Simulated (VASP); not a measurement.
Crystal: MgI2.

```
Mg I
1.0
     4.15370    0.00000    0.00000
    -2.07685    3.59721    0.00000
     0.00000    0.00000    6.86200
Mg I
1 2
Direct
  0.00000 0.00000 0.00000
  0.33333 0.66667 0.75763
  0.66667 0.33333 0.24237
```

* Program: VASP 6.6.1
* Task: relaxation of cell and atoms
* Functional: PBE
* Potentials or basis: VASP PAW PBE potentials, release 64 (Mg, I)
* Cutoff: 600 eV
* k mesh: 6 × 6 × 4
* Occupations: gaussian, width 0.02 eV
* Spin: no spin polarisation

At the start: pressure 1.2 GPa; volume 34.18 Å³/atom.

Problem. Where does the relaxation end?

Solution. Over 27 steps the energy falls by 14.3 meV/atom and the volume is 39.76 Å³/atom (+16.3 %); space group P-3m1 (No. 164, to 0.1 Å) before and after.

The path:
```csv
step,energy change (eV),largest force (eV/Å),pressure (GPa),volume (Å³)
1,0.0000,0.0282,1.21,102.53
2,-0.0149,0.1555,0.06,106.40
3,-0.0150,0.1645,0.02,106.60
4,-0.0177,0.1478,0.01,107.02
5,-0.0245,0.0989,0.01,108.28
6,-0.0326,0.0065,0.04,110.82
7,-0.0305,0.1750,0.24,115.96
8,-0.0341,0.0863,0.14,113.22
9,-0.0374,0.0409,-0.01,114.50
10,-0.0400,0.0447,-0.27,116.97
11,-0.0420,0.0209,-0.02,116.59
12,-0.0421,0.0169,0.03,116.52
13,-0.0421,0.0143,0.03,116.66
14,-0.0423,0.0066,0.04,117.07
15,-0.0426,0.0100,0.06,117.90
16,-0.0425,0.0429,0.11,119.57
17,-0.0426,0.0246,0.08,118.61
18,-0.0427,0.0210,0.07,118.81
19,-0.0428,0.0096,0.01,119.40
20,-0.0427,0.0119,-0.10,120.58
21,-0.0428,0.0021,-0.03,119.83
22,-0.0428,0.0041,-0.03,119.74
23,-0.0428,0.0074,-0.02,119.57
24,-0.0428,0.0090,0.00,119.48
25,-0.0428,0.0074,0.00,119.46
26,-0.0428,0.0036,0.01,119.41
27,-0.0428,0.0047,0.01,119.29
```

Final structure:
```cif
data_structure
_symmetry_space_group_name_H-M 'P 1'
_symmetry_Int_Tables_number 1
_cell_length_a 4.2026
_cell_length_b 4.2026
_cell_length_c 7.7990
_cell_angle_alpha 90.000
_cell_angle_beta 90.000
_cell_angle_gamma 120.000
_cell_volume 119.29
loop_
_atom_site_label
_atom_site_type_symbol
_atom_site_fract_x
_atom_site_fract_y
_atom_site_fract_z
_atom_site_occupancy
Mg1 Mg 0.00000 0.00000 0.00000 1
I1 I 0.33333 0.66667 0.78546 1
I2 I 0.66667 0.33333 0.21454 1
```

Caveat: the volume moved by over 15 % at a fixed basis, so the end points are rough; this functional lacks dispersion, which binds layers or chains, so the pressure and a relaxed spacing across them are unreliable.

The PBE cell relaxation behind this (3 atoms in its input) took 7 min of wall time on one MPI rank of Intel Xeon Platinum 8275CL (Skylake/Cascade Lake). The command was `mpirun -np 1 vasp_std > vasp.out`. The host was shared with other jobs, which can slow a run.
